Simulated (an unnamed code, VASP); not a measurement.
In in VASP and in the unnamed code

```xyz
1
Lattice="-1.6648 1.6648 2.4130 1.6648 -1.6648 2.4130 1.6648 1.6648 -2.4130" Properties=species:S:1:pos:R:3 pbc="T T T"
In    0.0000    0.0000    0.0000
```

Alike in both runs: functional PBE; k mesh 6 × 6 × 6; occupations gaussian, width 0.1 eV; no spin polarisation.

The unnamed code relaxed the structure, and its values are those at the end. VASP's run is a single point on that final structure, the one shown.

```csv
,VASP,unnamed code
version,VASP 6.6.1,unnamed code
potentials or method,"VASP PAW PBE potentials, release 64 (In_d), cutoff 520 eV","scalar-relativistic, plane waves, PAW"
valence electrons in the cell,13,13
```

|  | VASP | unnamed code | unnamed code less VASP |
| --- | --- | --- | --- |
| gap on the k mesh at the Fermi level (eV) | none | none | - |
| pressure (GPa) | -0.2 | -0.1 | +0.10 |

A gap of «none» marks a metal or a gap that the smearing closes.

The k mesh is coarse, so the values compare programs but aren't converged.

How long it took:

- unnamed code: 19 s of wall time on 2 threads of an Arm Neoverse V2, started by `dft run input.yaml --threads 2 --pin off --max-ram 5120MiB --backend cpu --events-out ev --progress --plain --runs-dir out`.

Each time is that of a single run on a host shared with other jobs, which can slow it. The unnamed code's time covers its whole relaxation, of 19 steps. The unnamed code was a development build. These times show the scale of the cost.
